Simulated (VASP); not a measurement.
# Tl (Fd-3m) in VASP: electric field gradients with PBE

Aim: the electric field gradients of Tl with PBE.

Program: VASP 6.6.1. These are calculated values, not measurements. Logs are shortened: lines on timing, memory, paths and dates and some standing lists are left out, and cuts for length are marked.

## Step 1: The cell of the first run

It takes space group Fd-3m (No. 227, cubic). Conventional cell: a = 7.121 Å, b = 7.121 Å, c = 7.121 Å, α = 90.00°, β = 90.00°, γ = 90.00°. Within 4.1 Å of Tl (site symmetry -43m) lie 4 Tl at 3.08 Å.

This isn't the form of Tl at room conditions, which is hcp.

## Step 2: Electric field gradients, PBE

INCAR reads:

```
  ALGO = Normal
  EDIFF = 1E-8
  ENCUT = 520
  GGA = PE
  ISIF = 2
  ISMEAR = -1
  LASPH = True
  LCHARG = False
  LEFG = True
  LREAL = False
  LWAVE = False
  NBANDS = 20
  NELM = 80
  PREC = Accurate
  SIGMA = 0.05
```

KPOINTS reads:

```
k-points
0
Gamma
  9 9 9
```

POSCAR reads:

```
Tl
1.0
    0.0000000000      3.5604219113      3.5604219113
    3.5604219113      0.0000000000      3.5604219113
    3.5604219113      3.5604219113      0.0000000000
Tl
2
Direct
    0.0000000000      0.0000000000      0.0000000000
    0.2500000000      0.2500000000      0.2500000000
```

Potentials or basis: VASP PAW PBE potentials, release 64 (Tl_d).

Launch:

```sh
$ cat potpaw_PBE.64/Tl_d/POTCAR > POTCAR
$ mpirun -np 1 vasp_std > vasp.out
```

OUTCAR:

```text
EDIFF = 1E-8
   ENCUT = 520
   GGA = PE
   ISIF = 2
   ISMEAR = -1
   LASPH = True
   LREAL = False
   NELM = 80
   PREC = Accurate

 ion  position               nearest neighbor table
   1  0.000  0.000  0.000-   2 3.08   2 3.08   2 3.08   2 3.08
   2  0.250  0.250  0.250-   1 3.08   1 3.08   1 3.08   1 3.08

  LATTYP: Found a face centered cubic cell.
 ALAT       =     7.1208438226

  Lattice vectors:

 A1 = (   0.0000000000,   3.5604219113,   3.5604219113)
 A2 = (   3.5604219113,   0.0000000000,   3.5604219113)
 A3 = (   3.5604219113,   3.5604219113,   0.0000000000)

Analysis of symmetry for initial positions (statically):
=====================================================================
 Subroutine PRICEL returns:
 Original cell was already a primitive cell.

 Routine SETGRP: Setting up the symmetry group for a
 face centered cubic supercell.

 Subroutine GETGRP returns: Found 48 space group operations
 (whereof 24 operations were pure point group operations)
 out of a pool of 48 trial point group operations.

The static configuration has the point symmetry T_d .
 The point group associated with its full space group is O_h .

Analysis of symmetry for dynamics (positions and initial velocities):
=====================================================================
 Subroutine PRICEL returns:
 Original cell was already a primitive cell.

 Routine SETGRP: Setting up the symmetry group for a
 face centered cubic supercell.

 Subroutine GETGRP returns: Found 48 space group operations
 (whereof 24 operations were pure point group operations)
 out of a pool of 48 trial point group operations.

The dynamic configuration has the point symmetry T_d .
 The point group associated with its full space group is O_h .

 Subroutine INISYM returns: Found 48 space group operations
 (whereof 24 operations are pure point group operations),
 and found     1 'primitive' translations

----------------------------------------------------------------------------------------

                                     Primitive cell

  volume of cell :      90.2681

  direct lattice vectors                    reciprocal lattice vectors
     0.000000000  3.560421911  3.560421911    -0.140432795  0.140432795  0.140432795
     3.560421911  0.000000000  3.560421911     0.140432795 -0.140432795  0.140432795
     3.560421911  3.560421911  0.000000000     0.140432795  0.140432795 -0.140432795

  length of vectors
     5.035196955  5.035196955  5.035196955     0.243236736  0.243236736  0.243236736

  position of ions in fractional coordinates (direct lattice)
     0.000000000  0.000000000  0.000000000
     0.250000000  0.250000000  0.250000000

  ion indices of the primitive-cell ions
   primitive index   ion index
                 1           1
                 2           2

----------------------------------------------------------------------------------------

 KPOINTS: k-points

Automatic generation of k-mesh.
 Grid dimensions read from file:
 generate k-points for:    9    9    9

 Generating k-lattice:

  Cartesian coordinates                     Fractional coordinates (reciprocal lattice)
    -0.015603644  0.015603644  0.015603644     0.111111111  0.000000000  0.000000000
     0.015603644 -0.015603644  0.015603644     0.000000000  0.111111111  0.000000000
     0.015603644  0.015603644 -0.015603644     0.000000000  0.000000000  0.111111111

  Length of vectors
     0.027026304  0.027026304  0.027026304

  Shift w.r.t. Gamma in fractional coordinates (k-lattice)
     0.000000000  0.000000000  0.000000000

 Subroutine IBZKPT returns following result:
 ===========================================

 Found     35 irreducible k-points:

 Following reciprocal coordinates:
            Coordinates               Weight
  0.000000  0.000000  0.000000      1.000000
  0.111111  0.000000  0.000000      8.000000
  0.222222  0.000000  0.000000      8.000000
  0.333333  0.000000  0.000000      8.000000
  0.444444  0.000000  0.000000      8.000000
  0.111111  0.111111  0.000000      6.000000
[... 16 lines left out ...]
 -0.333333  0.333333  0.000000     12.000000
  0.444444  0.444444  0.000000      6.000000
 [... further k-points ...]
   k-points           NKPTS =     35   k-points in BZ     NKDIM =     35   number of bands    NBANDS=     20
   number of dos      NEDOS =    301   number of ions     NIONS =      2
   total plane-waves  NPLWV =  64000
   dimension x,y,z NGX =    40 NGY =   40 NGZ =   40
   dimension x,y,z NGXF=    80 NGYF=   80 NGZF=   80
   ions per type =               2
   NGX,Y,Z   is equivalent  to a cutoff of  13.21, 13.21, 13.21 a.u.
   NGXF,Y,Z  is equivalent  to a cutoff of  26.41, 26.41, 26.41 a.u.
 SYSTEM =  unknown system
   PREC   = accura    normal or accurate (medium, high low for compatibility)
   ISTART =      0    job   : 0-new  1-cont  2-samecut
   ICHARG =      2    charge: 1-file 2-atom 10-const
   ISPIN  =      1    spin polarized calculation?
   LNONCOLLINEAR =      F non collinear calculations
   LSORBIT =      F    spin-orbit coupling
   LASPH  =      T    aspherical Exc in radial PAW
   ENCUT  =  520.0 eV  38.22 Ry    6.18 a.u.   9.36  9.36  9.36*2*pi/ulx,y,z
   NELM   =     80;   NELMIN=  2; NELMDL= -5     # of ELM steps
   EDIFF  = 0.1E-07   stopping-criterion for ELM
   LREAL  =      F    real-space projection
   EDIFFG = 0.1E-06   stopping-criterion for IOM
   NSW    =      0    number of steps for IOM
   IBRION =     -1    ionic relax: 0-MD 1-quasi-New 2-CG
   NFREE  =      0    steps in history (QN), initial steepest desc. (CG)
   ISIF   =      2    stress and relaxation
   ISYM   =      2    0-nonsym 1-usesym 2-fastsym
   POTIM  = 0.5000    time-step for ionic-motion
   TEBEG  =    0.0;   TEEND  =   0.0 temperature during run
   PSTRESS=    0.0 pullay stress
   NELECT =      26.0000    total number of electrons
   NUPDOWN=      -1.0000    fix difference up-down
   EMIN   =  10.00;   EMAX   =-10.00  energy-range for DOS
   EFERMI =   0.00;   METHOD = LEGACY
   ISMEAR =    -1;   SIGMA  =   0.05  broadening in eV -4-tet -1-fermi 0-gaus
   EFERMI_NEDOS =   21; number of points for ismear=-14 and -15
   IALGO  =     38    algorithm
   IMIX   =      4    mixing-type and parameters
     AMIX     =   0.40;   BMIX     =  1.00
     AMIX_MAG =   1.60;   BMIX_MAG =  1.00
  volume/ion in A,a.u.               =      45.13       304.58
  Fermi-wavevector in a.u.,A,eV,Ry     =   1.081155  2.043086 15.903787  1.168895
  Thomas-Fermi vector in A             =   2.217164
   LORBIT       =      0    0 simple, 1 ext, 2 COOP (PROOUT), +10 PAW based schemes
   GGA     = PE    functional components
   LHFCALC =     F    Hartree Fock is set to
   AEXX    =    0.0000 exact exchange contribution
   IVDW    =     0    specifies the selected vdW correction
   LEPSILON=     F    determine dielectric tensor
   LRPA    =     F    only Hartree local field effects (RPA)
 non-spin polarized calculation
  energy-cutoff  :      520.00
  volume of cell :       90.27
 maximum number of plane-waves:      2449
 NGX is ok and might be reduce to    40
   NGX = 19   NGY = 19   NGZ = 19

 number of electron      26.0000003 magnetization

 Free energy of the ion-electron system (eV)
  ---------------------------------------------------
  ext. energy  EPLUGINS =         0.00000000
  ---------------------------------------------------
  free energy    TOTEN  =        -3.70901631 eV

  energy without entropy =       -3.69087785  energy(sigma->0) =       -3.69994708

 E-fermi :   2.7025     XC(G=0):  -7.8259

 val. band max:        2.6387650264   @ k =   0.4444   0.3333   0.0000
 cond. band min:       2.7048337561   @ k =  -0.3333   0.3333   0.1111
 fundamental gap:      0.0660687298
 Fermi energy:         2.7024947711

 k-point     1 :       0.0000    0.0000    0.0000
  band No.  band energies     occupation
      1      -9.1181      2.00000
      2      -9.1181      2.00000
      3      -9.1181      2.00000
      4      -9.0473      2.00000
      5      -9.0473      2.00000
      6      -8.5519      2.00000
[... 12 lines left out ...]
     19       7.4858      0.00000
     20      11.1619      0.00000
[... 507 lines left out ...]
 k-point    24 :       0.4444    0.4444    0.0000
  band No.  band energies     occupation
      1      -9.1867      2.00000
      2      -9.1867      2.00000
      3      -9.0811      2.00000
      4      -8.9917      2.00000
      5      -8.8145      2.00000
      6      -8.7175      2.00000
[... 12 lines left out ...]
     19      11.0786      0.00000
     20      12.4075      0.00000

 [... further k-points ...]

------------------------ aborting loop because EDIFF is reached ----------------------------------------

  FORCE on cell =-STRESS in cart. coord.  units (eV):
  Direction    XX          YY          ZZ          XY          YZ          ZX
  --------------------------------------------------------------------------------------
  -------------------------------------------------------------------------------------
  Total       -0.0050868     -0.0050868     -0.0050868     -0.0000000      0.0000000      0.0000000
  in kB       -0.0902863     -0.0902863     -0.0902863     -0.0000000      0.0000000      0.0000000
  external PRESSURE =      -0.0902863 kB  Pullay stress =       0.0000000 kB

 VOLUME and BASIS-vectors are now :
 -----------------------------------------------------------------------------
  energy-cutoff  :      520.00
  volume of cell :       90.27
      direct lattice vectors                 reciprocal lattice vectors
     0.000000000  3.560421911  3.560421911    -0.140432795  0.140432795  0.140432795
     3.560421911  0.000000000  3.560421911     0.140432795 -0.140432795  0.140432795
     3.560421911  3.560421911  0.000000000     0.140432795  0.140432795 -0.140432795

 POSITION                                       TOTAL-FORCE (eV/Angst)
 -----------------------------------------------------------------------------------
      0.00000      0.00000      0.00000         0.000000      0.000000      0.000000
      1.78021      1.78021      1.78021        -0.000000     -0.000000     -0.000000
 -----------------------------------------------------------------------------------
    total drift:                               -0.000000     -0.000000      0.000000

  FREE ENERGIE OF THE ION-ELECTRON SYSTEM (eV)
  ---------------------------------------------------
  free  energy   TOTEN  =        -3.7090163118 eV

  energy  without entropy=       -3.6908778522  energy(sigma->0) =       -3.69994708

 Electric field gradients (V/A^2)
---------------------------------------------------------------------
 ion       V_xx      V_yy      V_zz      V_xy      V_xz      V_yz
---------------------------------------------------------------------
   1       0.000    -0.000     0.000     0.001     0.001     0.001
   2       0.000    -0.000     0.000     0.001     0.001     0.001
---------------------------------------------------------------------

 Electric field gradients after diagonalization (V/A^2)
 (convention: |V_zz| > |V_xx| > |V_yy|)
----------------------------------------------------------------------
 ion       V_xx      V_yy      V_zz     asymmetry (V_yy - V_xx)/ V_zz
----------------------------------------------------------------------
   1      -0.001    -0.001     0.001       0.000
   2      -0.001    -0.001     0.001       0.000
----------------------------------------------------------------------

           NMR quadrupolar parameters

 Cq : quadrupolar parameter    Cq=e*Q*V_zz/h
 eta: asymmetry parameters     (V_yy - V_xx)/ V_zz
 Q  : nuclear electric quadrupole moment in mb (millibarn)
----------------------------------------------------------------------
 ion       Cq(MHz)       eta       Q (mb)
----------------------------------------------------------------------
   1       0.000       0.000       1.000
   2       0.000       0.000       1.000
----------------------------------------------------------------------
```

It took 86 s on 1 thread of Intel Xeon 8259CL, shared host; peak memory 0.25 GiB.

Results:

```
Free energy                             : -3.7090 eV
Pressure                                : 0.0 GPa
Band gap on the k mesh                  : zero (bands 13 and 14 overlap by 2.68 eV)
Largest electric field gradient by atom : zero within the noise of the run
```

Caveat: spin-orbit coupling is left out, which moves the levels of the heavy elements.
